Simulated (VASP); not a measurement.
# Sn (I4_1/amd) in VASP: a series of runs

Sn is run at these levels: LDA; tasks: single point.

All numbers are computed with VASP 6.6.1; they aren't measurements. Logs are shortened: lines on timing, memory, paths and dates and some standing lists are left out, and cuts for length are marked.

### 1 The cell of the first run

It takes space group I4_1/amd (No. 141, tetragonal). The conventional cell has a = 5.787 Å, b = 5.787 Å, c = 3.125 Å, α = 90.00°, β = 90.00°, γ = 90.00°. Within 3.9 Å of Sn (site symmetry -4m2) lie 10 Sn at 3.00 to 3.72 Å.

### 2 Single point, LDA

The input, INCAR:

```
PREC = Accurate ; ENCUT = 500
EDIFF = 1E-6 ; ISMEAR = 0
SIGMA = 0.05 ; LREAL = F
LASPH = T ; NELM = 120
ALGO = Normal ; ISIF = 2
LWAVE = F ; LCHARG = F
NBANDS = 21 ; GGA_COMPAT = F
```

The input, KPOINTS:

```
regular mesh
0
Gamma
  16 16 16
```

The input, POSCAR:

```
Sn
1.0
   -2.8934350820      2.8934350820      1.5623024871
    2.8934350820     -2.8934350820      1.5623024871
    2.8934350820      2.8934350820     -1.5623024871
Sn
2
Direct
    0.7500000000      0.2500000000      0.5000000000
    0.0000000000      0.0000000000      0.0000000000
```

Potentials or basis: VASP PAW LDA potentials, release 64 (Sn_d).

Launch:

```
cat potpaw_LDA.64/Sn_d/POTCAR > POTCAR
mpirun -np 1 vasp_std > vasp.out
```

OUTCAR:

```text
PREC = Accurate
   ENCUT = 500
   EDIFF = 1E-6
   ISMEAR = 0
   LREAL = F
   LASPH = T
   NELM = 120
   ISIF = 2

 ion  position               nearest neighbor table
   1  0.750  0.250  0.500-   2 3.00   2 3.00   2 3.00   2 3.00   2 3.72   2 3.72   2 3.72   2 3.72

   2  0.000  0.000  0.000-   1 3.00   1 3.00   1 3.00   1 3.00   1 3.72   1 3.72   1 3.72   1 3.72

  LATTYP: Found a body centered tetragonal cell.
 ALAT       =     5.7868701640
 C/A-ratio  =     0.5399473093

  Lattice vectors:

 A1 = (  -2.8934350820,   2.8934350820,   1.5623024871)
 A2 = (   2.8934350820,  -2.8934350820,   1.5623024871)
 A3 = (   2.8934350820,   2.8934350820,  -1.5623024871)

Analysis of symmetry for initial positions (statically):
=====================================================================
 Subroutine PRICEL returns:
 Original cell was already a primitive cell.

 Routine SETGRP: Setting up the symmetry group for a
 body centered tetragonal supercell.

 Subroutine GETGRP returns: Found 16 space group operations
 (whereof  8 operations were pure point group operations)
 out of a pool of 16 trial point group operations.

The static configuration has the point symmetry D_2d.
 The point group associated with its full space group is D_4h.

Analysis of symmetry for dynamics (positions and initial velocities):
=====================================================================
 Subroutine PRICEL returns:
 Original cell was already a primitive cell.

 Routine SETGRP: Setting up the symmetry group for a
 body centered tetragonal supercell.

 Subroutine GETGRP returns: Found 16 space group operations
 (whereof  8 operations were pure point group operations)
 out of a pool of 16 trial point group operations.

The dynamic configuration has the point symmetry D_2d.
 The point group associated with its full space group is D_4h.

 Subroutine INISYM returns: Found 16 space group operations
 (whereof  8 operations are pure point group operations),
 and found     1 'primitive' translations

----------------------------------------------------------------------------------------

                                     Primitive cell

  volume of cell :      52.3182

  direct lattice vectors                    reciprocal lattice vectors
    -2.893435082  2.893435082  1.562302487     0.000000000  0.172804983  0.320040456
     2.893435082 -2.893435082  1.562302487     0.172804983  0.000000000  0.320040456
     2.893435082  2.893435082 -1.562302487     0.172804983  0.172804983  0.000000000

  length of vectors
     4.380036782  4.380036782  4.380036782     0.363713425  0.363713425  0.244383151

  position of ions in fractional coordinates (direct lattice)
     0.750000000  0.250000000  0.500000000
     0.000000000  0.000000000  0.000000000

  ion indices of the primitive-cell ions
   primitive index   ion index
                 1           1
                 2           2

----------------------------------------------------------------------------------------

 KPOINTS: regular mesh

Automatic generation of k-mesh.
 Grid dimensions read from file:
 generate k-points for:   16   16   16

 Generating k-lattice:

  Cartesian coordinates                     Fractional coordinates (reciprocal lattice)
     0.000000000  0.010800311  0.020002528     0.062500000 -0.000000000  0.000000000
     0.010800311  0.000000000  0.020002528    -0.000000000  0.062500000  0.000000000
     0.010800311  0.010800311  0.000000000     0.000000000  0.000000000  0.062500000

  Length of vectors
     0.022732089  0.022732089  0.015273947

  Shift w.r.t. Gamma in fractional coordinates (k-lattice)
     0.000000000  0.000000000  0.000000000

 Subroutine IBZKPT returns following result:
 ===========================================

 Found    349 irreducible k-points:

 Following reciprocal coordinates:
            Coordinates               Weight
  0.000000  0.000000  0.000000      1.000000
  0.062500  0.000000 -0.000000      8.000000
  0.125000  0.000000 -0.000000      8.000000
  0.187500  0.000000  0.000000      8.000000
  0.250000  0.000000 -0.000000      8.000000
  0.312500  0.000000 -0.000000      8.000000
[... 16 lines left out ...]
 -0.125000  0.062500  0.000000     16.000000
 -0.062500  0.062500  0.000000      4.000000
 [... further k-points ...]
   k-points           NKPTS =    349   k-points in BZ     NKDIM =    349   number of bands    NBANDS=     21
   number of dos      NEDOS =    301   number of ions     NIONS =      2
   total plane-waves  NPLWV =  32768
   dimension x,y,z NGX =    32 NGY =   32 NGZ =   32
   dimension x,y,z NGXF=    64 NGYF=   64 NGZF=   64
   ions per type =               2
   NGX,Y,Z   is equivalent  to a cutoff of  12.15, 12.15, 12.15 a.u.
   NGXF,Y,Z  is equivalent  to a cutoff of  24.29, 24.29, 24.29 a.u.
 SYSTEM =  unknown system
   PREC   = accura    normal or accurate (medium, high low for compatibility)
   ISTART =      0    job   : 0-new  1-cont  2-samecut
   ICHARG =      2    charge: 1-file 2-atom 10-const
   ISPIN  =      1    spin polarized calculation?
   LNONCOLLINEAR =      F non collinear calculations
   LSORBIT =      F    spin-orbit coupling
   LASPH  =      T    aspherical Exc in radial PAW
   ENCUT  =  500.0 eV  36.75 Ry    6.06 a.u.   7.99  7.99  7.99*2*pi/ulx,y,z
   NELM   =    120;   NELMIN=  2; NELMDL= -5     # of ELM steps
   EDIFF  = 0.1E-05   stopping-criterion for ELM
   LREAL  =      F    real-space projection
[... 7 lines left out ...]
   TEBEG  =    0.0;   TEEND  =   0.0 temperature during run
   PSTRESS=    0.0 pullay stress
   NELECT =      28.0000    total number of electrons
   NUPDOWN=      -1.0000    fix difference up-down
   EMIN   =  10.00;   EMAX   =-10.00  energy-range for DOS
   EFERMI =   0.00;   METHOD = LEGACY
   ISMEAR =     0;   SIGMA  =   0.05  broadening in eV -4-tet -1-fermi 0-gaus
   EFERMI_NEDOS =   21; number of points for ismear=-14 and -15
   IALGO  =     38    algorithm
   IMIX   =      4    mixing-type and parameters
     AMIX     =   0.40;   BMIX     =  1.00
     AMIX_MAG =   1.60;   BMIX_MAG =  1.00
  volume/ion in A,a.u.               =      26.16       176.53
  Fermi-wavevector in a.u.,A,eV,Ry     =   1.329158  2.511745 24.036885  1.766661
  Thomas-Fermi vector in A             =   2.458342
   LORBIT       =      0    0 simple, 1 ext, 2 COOP (PROOUT), +10 PAW based schemes
   GGA     = CA    functional components
   LHFCALC =     F    Hartree Fock is set to
   AEXX    =    0.0000 exact exchange contribution
   IVDW    =     0    specifies the selected vdW correction
   LEPSILON=     F    determine dielectric tensor
   LRPA    =     F    only Hartree local field effects (RPA)
 non-spin polarized calculation
 Gauss-broadening in eV      SIGMA  =   0.05
  energy-cutoff  :      500.00
  volume of cell :       52.32
 maximum number of plane-waves:      1354
   NGX = 15   NGY = 15   NGZ = 15

 number of electron      28.0000010 magnetization

 Free energy of the ion-electron system (eV)
  ---------------------------------------------------
  ext. energy  EPLUGINS =         0.00000000
  ---------------------------------------------------
  free energy    TOTEN  =        -8.98262470 eV

  energy without entropy =       -8.98145769  energy(sigma->0) =       -8.98204119

 E-fermi :   8.1745     XC(G=0): -10.7206

 val. band max:        8.1691791321   @ k =   0.1875   0.0625  -0.0000
 cond. band min:       8.1747529484   @ k =  -0.2500   0.1250   0.0000
 fundamental gap:      0.0055738163
 Fermi energy:         8.1745143734

 k-point     1 :       0.0000    0.0000    0.0000
  band No.  band energies     occupation
      1     -13.4458      2.00000
      2     -13.3592      2.00000
      3     -13.3065      2.00000
      4     -13.3003      2.00000
      5     -13.1169      2.00000
      6     -13.1169      2.00000
[... 13 lines left out ...]
     20      18.1973      0.00000
     21      18.9092      0.00000

 k-point     2 :       0.0625    0.0000   -0.0000
  band No.  band energies     occupation
      1     -13.4431      2.00000
      2     -13.3497      2.00000
      3     -13.3032      2.00000
      4     -13.2889      2.00000
      5     -13.1244      2.00000
      6     -13.1237      2.00000
[... 13 lines left out ...]
     20      18.1182      0.00000
     21      18.3166      0.00000

 k-point     3 :       0.1250    0.0000   -0.0000
  band No.  band energies     occupation
      1     -13.4348      2.00000
      2     -13.3232      2.00000
      3     -13.2938      2.00000
      4     -13.2587      2.00000
      5     -13.1415      2.00000
      6     -13.1353      2.00000
[... 13 lines left out ...]
     20      17.1067      0.00000
     21      17.1589      0.00000

 k-point     4 :       0.1875    0.0000    0.0000
  band No.  band energies     occupation
      1     -13.4213      2.00000
      2     -13.2870      2.00000
      3     -13.2797      2.00000
      4     -13.2230      2.00000
      5     -13.1633      2.00000
      6     -13.1391      2.00000
[... 13 lines left out ...]
     20      16.2185      0.00000
     21      16.6863      0.00000

 k-point     5 :       0.2500    0.0000   -0.0000
  band No.  band energies     occupation
      1     -13.4050      2.00000
      2     -13.2639      2.00000
      3     -13.2551      2.00000
      4     -13.2080      2.00000
      5     -13.1853      2.00000
      6     -13.1367      2.00000
[... 13 lines left out ...]
     20      15.5374      0.00000
     21      16.9157      0.00000
[... 382 lines left out ...]
     20      16.5388      0.00000
     21      16.6971      0.00000

 k-point    22 :      -0.1875    0.0625   -0.0000
  band No.  band energies     occupation
      1     -13.4248      2.00000
      2     -13.3254      2.00000
      3     -13.2854      2.00000
      4     -13.2668      2.00000
      5     -13.1408      2.00000
      6     -13.1283      2.00000
[... 13 lines left out ...]
     20      17.1682      0.00000
     21      17.4704      0.00000

 k-point    23 :      -0.1250    0.0625    0.0000
  band No.  band energies     occupation
      1     -13.4360      2.00000
      2     -13.3509      2.00000
      3     -13.2973      2.00000
      4     -13.2934      2.00000
      5     -13.1259      2.00000
      6     -13.1198      2.00000
[... 13 lines left out ...]
     20      18.2148      0.00000
     21      18.4517      0.00000

 k-point    24 :      -0.0625    0.0625    0.0000
  band No.  band energies     occupation
      1     -13.4422      2.00000
      2     -13.3598      2.00000
      3     -13.3035      2.00000
      4     -13.3024      2.00000
      5     -13.1186      2.00000
      6     -13.1150      2.00000
[... 13 lines left out ...]
     20      18.4449      0.00000
     21      18.9261      0.00000

 [... further k-points ...]
[... 5 lines left out ...]
  --------------------------------------------------------------------------------------
  -------------------------------------------------------------------------------------
  Total        0.0160068      0.0160068     -0.0057541      0.0000000      0.0000000      0.0000000
  in kB        0.4901889      0.4901889     -0.1762107      0.0000000      0.0000000      0.0000000
  external PRESSURE =       0.2680557 kB  Pullay stress =       0.0000000 kB

 VOLUME and BASIS-vectors are now :
 -----------------------------------------------------------------------------
  energy-cutoff  :      500.00
  volume of cell :       52.32
      direct lattice vectors                 reciprocal lattice vectors
    -2.893435082  2.893435082  1.562302487     0.000000000  0.172804983  0.320040456
     2.893435082 -2.893435082  1.562302487     0.172804983  0.000000000  0.320040456
     2.893435082  2.893435082 -1.562302487     0.172804983  0.172804983  0.000000000

 POSITION                                       TOTAL-FORCE (eV/Angst)
 -----------------------------------------------------------------------------------
      0.00000      2.89344      0.78115         0.000000     -0.000000     -0.000000
      0.00000      0.00000      0.00000        -0.000000      0.000000      0.000000
 -----------------------------------------------------------------------------------
    total drift:                                0.000000     -0.000000      0.000000

  FREE ENERGIE OF THE ION-ELECTRON SYSTEM (eV)
  ---------------------------------------------------
  free  energy   TOTEN  =        -8.9826246988 eV

  energy  without entropy=       -8.9814576863  energy(sigma->0) =       -8.98204119
```

Wall time 4.1 min (1 thread of Oxide Virtual Turin-like, shared host); peak memory 0.34 GiB.

Results:

```yaml
Free_energy: -8.9826 eV
Pressure: 0.0 GPa
Band_gap_on_the_k_mesh: zero (bands 14 and 15 overlap by 4.42 eV)
```

Caveat: spin-orbit coupling is left out, which moves the levels of the heavy elements.

### 3 Single point, LDA

The input, INCAR:

```
  PREC = Accurate
  ENCUT = 500
  EDIFF = 1E-6
  ISMEAR = 0
  SIGMA = 0.05
  LREAL = False
  LASPH = True
  NELM = 120
  ALGO = Normal
  ISIF = 2
  LWAVE = False
  LCHARG = True
  GGA = CA
  LELF = True
  LVHAR = True
  NBANDS = 21
  GGA_COMPAT = False
```

KPOINTS is that of step 2.

POSCAR is that of step 2.

Potentials or basis: VASP PAW LDA potentials, release 64 (Sn_d).

Launch:

```
cat potpaw_LDA.64/Sn_d/POTCAR > POTCAR
mpirun -np 1 vasp_std > vasp.out
```

Run time: 4.3 min. Hardware: 1 thread of Oxide Virtual Turin-like, shared host; peak memory 0.34 GiB.

It converged, with:

* Free energy: -8.9826 eV
* Pressure: 0.0 GPa
* Band gap on the k mesh: zero (bands 14 and 15 overlap by 4.42 eV)

Levels at points of the mesh, in eV from the Fermi level:
| k point | band 10 | band 11 | band 12 | band 13 | band 14 | band 15 | band 16 | band 17 | band 18 | band 19 |
| --- | --- | --- | --- | --- | --- | --- | --- | --- | --- | --- |
| (0.00, 0.00, 0.00) | -21.07 | -11.44 | -3.72 | -2.12 | -2.12 | 2.98 | 6.26 | 6.26 | 7.15 | 7.24 |
| (0.50, 0.00, 0.00) | -21.13 | -7.00 | -5.52 | -2.36 | -1.83 | -1.18 | 2.28 | 2.88 | 4.81 | 7.28 |
| (0.50, 0.50, 0.00) | -21.21 | -9.15 | -9.15 | 0.54 | 0.54 | 1.55 | 1.55 | 6.25 | 6.25 | 9.96 |
| (0.50, 0.50, 0.50) | -21.28 | -7.75 | -7.75 | -5.01 | -5.01 | 5.30 | 5.30 | 9.50 | 9.50 | 12.72 |

Caveat: spin-orbit coupling is left out, which moves the levels of the heavy elements.
